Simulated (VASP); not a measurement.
# MgF2 in VASP: single point with PBE

Aim: the single point of MgF2 with PBE.

Program: VASP 6.6.1. These are calculated values, not measurements. Logs are shortened: lines on timing, memory, paths and dates and some standing lists are left out, and cuts for length are marked.

## Step 1: The cell of the first run

The typed cell holds 6 atoms: a = 4.430 Å, b = 4.430 Å, c = 3.138 Å, α = 90.00°, β = 90.00°, γ = 90.00°.

## Step 2: Single point, PBE (epitaxial xy strain -4.2%)

Input file INCAR:

```
SYSTEM = MgF2
PREC = Accurate
ENCUT = 840
EDIFF = 1E-6
ISMEAR = -1
SIGMA = 0.02
LREAL = .False.
LASPH = .True.
NELM = 120
ALGO = Normal
ISIF = 2
LWAVE = .False.
LCHARG = .False.
GGA = PE
NBANDS = 33
GGA_COMPAT = .False.
```

Input file KPOINTS:

```
Automatic mesh
0
Gamma
  6 6 8
  0 0 0
```

Input file POSCAR:

```
MgF2
1.0
    4.4300909277      0.0000000000      0.0000000000
    0.0000000000      4.4302757781      0.0000000000
    0.0000000000      0.0000000000      3.1380425291
Mg F
2 4
Direct
    0.5000000000      0.5000000000      0.5000000000
    0.0000000000      0.0000000000      0.0000000000
    0.8044752292      0.1954432007      0.5000000000
    0.1955247708      0.8045567993      0.5000000000
    0.3044752292      0.3045567993      0.0000000000
    0.6955247708      0.6954432007      0.0000000000
```

Potentials or basis: VASP PAW PBE potentials, release 64 (Mg_sv, F).

On the command line:

```console
cat potpaw_PBE.64/Mg_sv/POTCAR potpaw_PBE.64/F/POTCAR > POTCAR
mpirun -np 1 vasp_std > vasp.out
```

OUTCAR:

```text
SYSTEM = MgF2
   PREC = Accurate
   ENCUT = 840
   EDIFF = 1E-6
   ISMEAR = -1
   LREAL = .False.
   LASPH = .True.
   NELM = 120
   ISIF = 2
   GGA = PE

 ion  position               nearest neighbor table
   1  0.500  0.500  0.500-   3 1.91   4 1.91   5 1.99   6 1.99   5 1.99   6 1.99
   2  0.000  0.000  0.000-   5 1.91   6 1.91   3 1.99   4 1.99   3 1.99   4 1.99
   3  0.804  0.195  0.500-   1 1.91   2 1.99   2 1.99
   4  0.196  0.805  0.500-   1 1.91   2 1.99   2 1.99
   5  0.304  0.305  0.000-   2 1.91   1 1.99   1 1.99
   6  0.696  0.695  0.000-   2 1.91   1 1.99   1 1.99

  LATTYP: Found a simple orthorhombic cell.
 ALAT       =     3.1380425291
 B/A-ratio  =     1.4117370579
 C/A-ratio  =     1.4117959642

  Lattice vectors:

 A1 = (   0.0000000000,   0.0000000000,   3.1380425291)
 A2 = (   4.4300909277,   0.0000000000,   0.0000000000)
 A3 = (   0.0000000000,   4.4302757781,   0.0000000000)

Analysis of symmetry for initial positions (statically):
=====================================================================
 Subroutine PRICEL returns:
 Original cell was already a primitive cell.

 Routine SETGRP: Setting up the symmetry group for a
 simple orthorhombic supercell.

 Subroutine GETGRP returns: Found  8 space group operations
 (whereof  4 operations were pure point group operations)
 out of a pool of  8 trial point group operations.

The static configuration has the point symmetry C_2h.
 The point group associated with its full space group is D_2h.

Analysis of symmetry for dynamics (positions and initial velocities):
=====================================================================
 Subroutine PRICEL returns:
 Original cell was already a primitive cell.

 Routine SETGRP: Setting up the symmetry group for a
 simple orthorhombic supercell.

 Subroutine GETGRP returns: Found  8 space group operations
 (whereof  4 operations were pure point group operations)
 out of a pool of  8 trial point group operations.

The dynamic configuration has the point symmetry C_2h.
 The point group associated with its full space group is D_2h.

 Subroutine INISYM returns: Found  8 space group operations
 (whereof  4 operations are pure point group operations),
 and found     1 'primitive' translations

----------------------------------------------------------------------------------------

                                     Primitive cell

  volume of cell :      61.5889

  direct lattice vectors                    reciprocal lattice vectors
     4.430090928  0.000000000  0.000000000     0.225729001  0.000000000  0.000000000
     0.000000000  4.430275778  0.000000000     0.000000000  0.225719583  0.000000000
     0.000000000  0.000000000  3.138042529     0.000000000  0.000000000  0.318669996

  length of vectors
     4.430090928  4.430275778  3.138042529     0.225729001  0.225719583  0.318669996

  position of ions in fractional coordinates (direct lattice)
     0.500000000  0.500000000  0.500000000
     0.000000000  0.000000000  0.000000000
     0.804475229  0.195443201  0.500000000
     0.195524771  0.804556799  0.500000000
     0.304475229  0.304556799  0.000000000
     0.695524771  0.695443201  0.000000000

  ion indices of the primitive-cell ions
   primitive index   ion index
                 1           1
                 2           2
                 3           3
                 4           4
                 5           5
                 6           6

----------------------------------------------------------------------------------------

 KPOINTS: Automatic mesh

Automatic generation of k-mesh.
 Grid dimensions read from file:
 generate k-points for:    6    6    8

 Generating k-lattice:

  Cartesian coordinates                     Fractional coordinates (reciprocal lattice)
     0.037621500  0.000000000  0.000000000     0.166666667  0.000000000  0.000000000
     0.000000000  0.037619930  0.000000000     0.000000000  0.166666667  0.000000000
     0.000000000  0.000000000  0.039833749     0.000000000  0.000000000  0.125000000

  Length of vectors
     0.037621500  0.037619930  0.039833749

  Shift w.r.t. Gamma in fractional coordinates (k-lattice)
     0.000000000  0.000000000  0.000000000

 Subroutine IBZKPT returns following result:
 ===========================================

 Found     80 irreducible k-points:

 Following reciprocal coordinates:
            Coordinates               Weight
  0.000000  0.000000  0.000000      1.000000
  0.166667  0.000000  0.000000      2.000000
  0.333333  0.000000  0.000000      2.000000
  0.500000  0.000000  0.000000      1.000000
  0.000000  0.166667  0.000000      2.000000
  0.166667  0.166667  0.000000      4.000000
[... 16 lines left out ...]
  0.333333  0.166667  0.125000      8.000000
  0.500000  0.166667  0.125000      4.000000
 [... further k-points ...]
   k-points           NKPTS =     80   k-points in BZ     NKDIM =     80   number of bands    NBANDS=     33
   number of dos      NEDOS =    301   number of ions     NIONS =      6
   total plane-waves  NPLWV =  52920
   dimension x,y,z NGX =    42 NGY =   42 NGZ =   30
   dimension x,y,z NGXF=    84 NGYF=   84 NGZF=   60
   ions per type =               2   4
   NGX,Y,Z   is equivalent  to a cutoff of  15.76, 15.76, 15.89 a.u.
   NGXF,Y,Z  is equivalent  to a cutoff of  31.52, 31.52, 31.79 a.u.
 SYSTEM =  MgF2
   PREC   = accura    normal or accurate (medium, high low for compatibility)
   ISTART =      0    job   : 0-new  1-cont  2-samecut
   ICHARG =      2    charge: 1-file 2-atom 10-const
   ISPIN  =      1    spin polarized calculation?
   LNONCOLLINEAR =      F non collinear calculations
   LSORBIT =      F    spin-orbit coupling
   LASPH  =      T    aspherical Exc in radial PAW
   ENCUT  =  840.0 eV  61.74 Ry    7.86 a.u.  10.47 10.47  7.42*2*pi/ulx,y,z
   NELM   =    120;   NELMIN=  2; NELMDL= -5     # of ELM steps
   EDIFF  = 0.1E-05   stopping-criterion for ELM
   LREAL  =      F    real-space projection
   EDIFFG = 0.1E-04   stopping-criterion for IOM
   NSW    =      0    number of steps for IOM
   IBRION =     -1    ionic relax: 0-MD 1-quasi-New 2-CG
   NFREE  =      0    steps in history (QN), initial steepest desc. (CG)
   ISIF   =      2    stress and relaxation
   ISYM   =      2    0-nonsym 1-usesym 2-fastsym
   POTIM  = 0.5000    time-step for ionic-motion
   TEBEG  =    0.0;   TEEND  =   0.0 temperature during run
   PSTRESS=    0.0 pullay stress
   NELECT =      48.0000    total number of electrons
   NUPDOWN=      -1.0000    fix difference up-down
   EMIN   =  10.00;   EMAX   =-10.00  energy-range for DOS
   EFERMI =   0.00;   METHOD = LEGACY
   ISMEAR =    -1;   SIGMA  =   0.02  broadening in eV -4-tet -1-fermi 0-gaus
   EFERMI_NEDOS =   21; number of points for ismear=-14 and -15
   IALGO  =     38    algorithm
   IMIX   =      4    mixing-type and parameters
     AMIX     =   0.40;   BMIX     =  1.00
     AMIX_MAG =   1.60;   BMIX_MAG =  1.00
  volume/ion in A,a.u.               =      10.26        69.27
  Fermi-wavevector in a.u.,A,eV,Ry     =   1.506565  2.846995 30.881656  2.269738
  Thomas-Fermi vector in A             =   2.617266
   LORBIT       =      0    0 simple, 1 ext, 2 COOP (PROOUT), +10 PAW based schemes
   GGA     = PE    functional components
   LHFCALC =     F    Hartree Fock is set to
   AEXX    =    0.0000 exact exchange contribution
   IVDW    =     0    specifies the selected vdW correction
   LEPSILON=     F    determine dielectric tensor
   LRPA    =     F    only Hartree local field effects (RPA)
 non-spin polarized calculation
  energy-cutoff  :      840.00
  volume of cell :       61.59
 maximum number of plane-waves:      3435
 NGX is ok and might be reduce to    42

 number of electron      47.9999965 magnetization

 Free energy of the ion-electron system (eV)
  ---------------------------------------------------
  ext. energy  EPLUGINS =         0.00000000
  ---------------------------------------------------
  free energy    TOTEN  =       -31.18156935 eV

  energy without entropy =      -31.18156935  energy(sigma->0) =      -31.18156935

 E-fermi :  -0.5586     XC(G=0): -10.2119

 val. band max:       -0.9984709346   @ k =   0.0000   0.0000   0.0000
 cond. band min:       6.4253044694   @ k =   0.0000   0.0000   0.0000
 fundamental gap:      7.4237754040
 Fermi energy:        -0.5586227621

 k-point     1 :       0.0000    0.0000    0.0000
  band No.  band energies     occupation
      1     -71.5430      2.00000
      2     -71.5417      2.00000
      3     -38.3415      2.00000
      4     -38.3415      2.00000
      5     -38.3003      2.00000
      6     -38.3003      2.00000
[... 25 lines left out ...]
     32      18.3997      0.00000
     33      18.7153      0.00000

 k-point     2 :       0.1667    0.0000    0.0000
  band No.  band energies     occupation
      1     -71.5429      2.00000
      2     -71.5417      2.00000
      3     -38.3405      2.00000
      4     -38.3405      2.00000
      5     -38.3013      2.00000
      6     -38.3012      2.00000
[... 25 lines left out ...]
     32      18.4084      0.00000
     33      18.5343      0.00000

 k-point     3 :       0.3333    0.0000    0.0000
  band No.  band energies     occupation
      1     -71.5427      2.00000
      2     -71.5418      2.00000
      3     -38.3387      2.00000
      4     -38.3385      2.00000
      5     -38.3035      2.00000
      6     -38.3033      2.00000
[... 25 lines left out ...]
     32      17.9400      0.00000
     33      18.4722      0.00000

 k-point     4 :       0.5000    0.0000    0.0000
  band No.  band energies     occupation
      1     -71.5423      2.00000
      2     -71.5423      2.00000
      3     -38.3376      2.00000
      4     -38.3376      2.00000
      5     -38.3045      2.00000
      6     -38.3045      2.00000
[... 673 lines left out ...]
     32      18.0924      0.00000
     33      18.2714      0.00000

 k-point    23 :       0.3333    0.1667    0.1250
  band No.  band energies     occupation
      1     -71.5424      2.00000
      2     -71.5417      2.00000
      3     -38.3393      2.00000
      4     -38.3363      2.00000
      5     -38.3060      2.00000
      6     -38.3018      2.00000
[... 25 lines left out ...]
     32      17.7281      0.00000
     33      17.9887      0.00000

 k-point    24 :       0.5000    0.1667    0.1250
  band No.  band energies     occupation
      1     -71.5420      2.00000
      2     -71.5420      2.00000
      3     -38.3375      2.00000
      4     -38.3375      2.00000
      5     -38.3045      2.00000
      6     -38.3045      2.00000
[... 25 lines left out ...]
     32      17.2093      0.00000
     33      18.0078      0.00000

 [... further k-points ...]

------------------------ aborting loop because EDIFF is reached ----------------------------------------

  FORCE on cell =-STRESS in cart. coord.  units (eV):
  Direction    XX          YY          ZZ          XY          YZ          ZX
  --------------------------------------------------------------------------------------
  -------------------------------------------------------------------------------------
  Total        5.5205787      5.5208005      2.2986087      0.0000000      0.0000000      0.0000000
  in kB      143.6127377    143.6185067     59.7961741      0.0000000      0.0000000      0.0000000
  external PRESSURE =     115.6758062 kB  Pullay stress =       0.0000000 kB

 VOLUME and BASIS-vectors are now :
 -----------------------------------------------------------------------------
  energy-cutoff  :      840.00
  volume of cell :       61.59
      direct lattice vectors                 reciprocal lattice vectors
     4.430090928  0.000000000  0.000000000     0.225729001  0.000000000  0.000000000
     0.000000000  4.430275778  0.000000000     0.000000000  0.225719583  0.000000000
     0.000000000  0.000000000  3.138042529     0.000000000  0.000000000  0.318669996

 POSITION                                       TOTAL-FORCE (eV/Angst)
 -----------------------------------------------------------------------------------
      2.21505      2.21514      1.56902         0.000000     -0.000000      0.000000
      0.00000      0.00000      0.00000         0.000000     -0.000000      0.000000
      3.56390      0.86587      1.56902        -0.001255      0.001181      0.000000
      0.86619      3.56441      1.56902         0.001255     -0.001181      0.000000
      1.34885      1.34927      0.00000        -0.001255     -0.001181      0.000000
      3.08124      3.08101      0.00000         0.001255      0.001181      0.000000
 -----------------------------------------------------------------------------------
    total drift:                                0.000000      0.000000     -0.000000

  FREE ENERGIE OF THE ION-ELECTRON SYSTEM (eV)
  ---------------------------------------------------
  free  energy   TOTEN  =       -31.1815693491 eV

  energy  without entropy=      -31.1815693491  energy(sigma->0) =      -31.18156935
```

It took 3 min on 1 thread of Intel Xeon Platinum 8488C (Sapphire Rapids), shared host; peak memory 0.39 GiB.

Results:

```yaml
Free_energy: -31.1816 eV
Pressure: 11.6 GPa
Band_gap_on_the_k_mesh: 7.42 eV
```

Caveat: the cell differs from its parent crystal (epitaxial xy strain -4.2%); the stress differs along the axes, from 6 to 14 GPa. A k mesh can miss the band edges.
